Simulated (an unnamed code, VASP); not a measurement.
**Two plane-wave programs on Gd**

The input INCAR:

```
SYSTEM = Gd
PREC = Accurate
ENCUT = 520
EDIFF = 1E-6
ISMEAR = 1
SIGMA = 0.1
LREAL = .FALSE.
LASPH = .TRUE.
NELM = 150
ALGO = Normal
ISIF = 2
LWAVE = .FALSE.
LCHARG = .FALSE.
ISPIN = 2
MAGMOM = 7.214 7.214
LORBIT = 11
LMAXMIX = 6
GGA = CA
NBANDS = 29
```

The input KPOINTS:

```
regular mesh
0
G
  10 10 6
  0 0 0
```

Contents of POSCAR:

```
Gd
1.0
    3.4841536640      0.0000000000      0.0000000000
   -1.7420768320      3.0173655837      0.0000000000
    0.0000000000      0.0000000000      5.5867162136
Gd
2
Direct
    0.3333333333      0.6666666667      0.2500000000
    0.6666666667      0.3333333333      0.7500000000
```

Input for the unnamed code:

```yaml
crystal:
  lattice:
    - [3.484153664, 0.0, 0.0]
    - [-1.742076832, 3.0173655837, 0.0]
    - [0.0, 0.0, 5.5867162136]
  atoms:
    - { symbol: Gd, position: [0.3333333333, 0.6666666667, 0.25], spin: 7.214 }
    - { symbol: Gd, position: [0.6666666667, 0.3333333333, 0.75], spin: 7.214 }
hamiltonian:
  xc: lda
  pseudopotentials:
    kind: paw
    paw:
      Gd: "pseudopotentials/Gd.paw"
basis:
  ecutwfc: 420
  fft_grid_basis: typed
kpoints:
  mp_grid: { grid: [10, 10, 6], shift: [0, 0, 0] }
magnetization:
  spin_polarized: true
scf:
  occupations: { method: cold, width: 0.1 }
  lower_state_search: "off"
output:
  stress: true
  write_density: true
  write_potential: true
  elf: true
  volumetric_format: npy
```

Alike in both runs: task single point; functional LDA; k mesh 10 × 10 × 6; collinear spin.

```csv
,VASP,unnamed code
version,VASP 6.6.1,unnamed code
potentials or method,"VASP PAW PBE potentials, release 64 (Gd)","plane waves (420 eV) with PAW, scalar-relativistic"
plane-wave cutoff (eV),520,420
occupations,"methfessel-paxton of order 1, width 0.1 eV","cold, width 0.1 eV"
valence electrons in the cell,36,36
```

```csv
,VASP,unnamed code,unnamed code less VASP
pressure (GPa),-0.1,0.0,+0.04
"traceless stress, the component that is largest in VASP (GPa)",0.11,0.09,-0.021
net moment per atom (μB),7.34,7.46,+0.126
size of the moment on the site where the two differ most (μB),6.90,7.24,+0.341
```

The net moments are unlike, so the other rows may belong to different states. VASP's potentials were made for PBE, not for LDA, and the unnamed code warns of the same on its side. LDA's correlation is that of Perdew and Zunger in VASP and of Perdew and Wang (1992) in the unnamed code. Site moments also hang on the region over which each program counts them. The unnamed code's warnings: stability check not made.

Spin-orbit coupling is off throughout.

Time and hardware:

- unnamed code: 12 s of wall time on 2 threads of an Arm Neoverse V1, started by `dft run input.yaml --threads 2 --pin off --max-ram 5120MiB --backend cpu --events-out ev --progress --plain --runs-dir out`.

Each run was timed once on a shared host, so it is rough. A run may also have computed things that aren't shown. The unnamed code was a development build.
